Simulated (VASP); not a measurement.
Runs of VASP 6.6.1 on CdSnO2. The structure is that of space group P4/mmm (No. 123), or close to it. The cells are those of the table. 

| task | cell | k mesh | cutoff (eV) | gap on the mesh (eV) | pressure (GPa) |
| --- | --- | --- | --- | --- | --- |
| single point | a = 4.373, b = 4.373, c = 3.066 Å, 4 atoms | 10 × 10 × 16 | 520 | none | (a) |
| single point | a = 4.604, b = 4.604, c = 2.712 Å, 4 atoms | 4 × 4 × 6 | 520 | none | -0.6 |
| single point | a = 4.373, b = 4.373, c = 3.066 Å, 4 atoms | 10 × 10 × 16 | 600 | none | 0.3 |
| relaxation of cell and atoms | relaxed from a = 4.604, b = 4.604, c = 2.712 Å, 4 atoms | 10 × 10 × 16 | 600 | none | 0.0 |

Alike in all rows: level PBE; potentials or basis VASP PAW PBE potentials, release 64 (Cd, Sn_d, O); no spin polarisation; smearing gaussian 0.1 eV.

**Question.** Estimate the missing entries.

**Answer.** (a) 0.4.

Caveats: some runs use coarse meshes; spin-orbit coupling is left out, which moves the levels of the heavy elements.

A k mesh can miss the band edges, and the runs leave out spin-orbit coupling on Cd, Sn.

A gap of «none» marks levels without a gap at the run's occupations.

Wall-clock times with 4 atoms in the input: PBE single point (3 runs), 28 s to 5.4 min each; PBE cell relaxation, 21 min. They ran on one MPI rank of Intel Xeon 8481C or Intel Xeon Platinum 8259CL (Skylake/Cascade Lake). The times give a sense of scale, and aren't a controlled comparison. The hosts were shared, so the times are rough.
